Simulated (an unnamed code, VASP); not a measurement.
**AlGa2: VASP beside the unnamed code**

```xyz
6
Lattice="-0.0521 -3.2376 -3.1679 -3.2545 -0.0777 -3.1412 2.9757 2.8854 -5.9250" Properties=species:S:1:pos:R:3 pbc="T T T"
Al   -3.2315   -3.3861   -6.2952
Al   -0.2404   -0.1440   -6.1310
Ga   -1.7149   -1.8364   -4.6606
Ga    1.2847    1.3819   -4.4842
Ga   -1.7571   -1.6938   -7.7656
Ga    1.5255    1.2886   -7.5578
```

Change from the starting cell: cell x2, atoms moved at random (sigma 0.15 Å) and cell strained at random (1.5 %), then relaxed without symmetry.

Alike in both runs: functional PBE; k mesh 6 × 6 × 6; occupations gaussian, width 0.2 eV; no spin polarisation.

The unnamed code relaxed the structure, and its values are those at the end. VASP's run is a single point on that final structure, the one shown.

```csv
,VASP,unnamed code
version,VASP 6.6.1,unnamed code
potentials or method,"VASP PAW PBE potentials, release 64 (Al, Ga_d), cutoff 520 eV","scalar-relativistic, plane waves, PAW"
valence electrons in the cell,58,58
```

|  | VASP | unnamed code | unnamed code less VASP |
| --- | --- | --- | --- |
| gap on the k mesh at the Fermi level (eV) | none | none | - |
| pressure (GPa) | 0.0 | 0.0 | -0.02 |
| rms of the force components (eV/Å) | 0.004 | 0.004 | +0.0001 |

A gap of «none» marks a metal or a gap that the smearing closes. The functional is the same, so the differences come from potentials, cutoffs and numerics.

Time and hardware:

- unnamed code: 219 s of wall time on 1 thread of an Intel Xeon Platinum 8488C (Sapphire Rapids), started by `dft run input.yaml --threads 1 --pin off --max-ram 2048MiB --backend cpu --events-out ev --progress --plain --runs-dir out`.

Each run was timed once on a host shared with other jobs, which can slow it. The unnamed code's time covers its whole relaxation, of 7 steps. The unnamed code was a development build. These times show the scale of the cost.
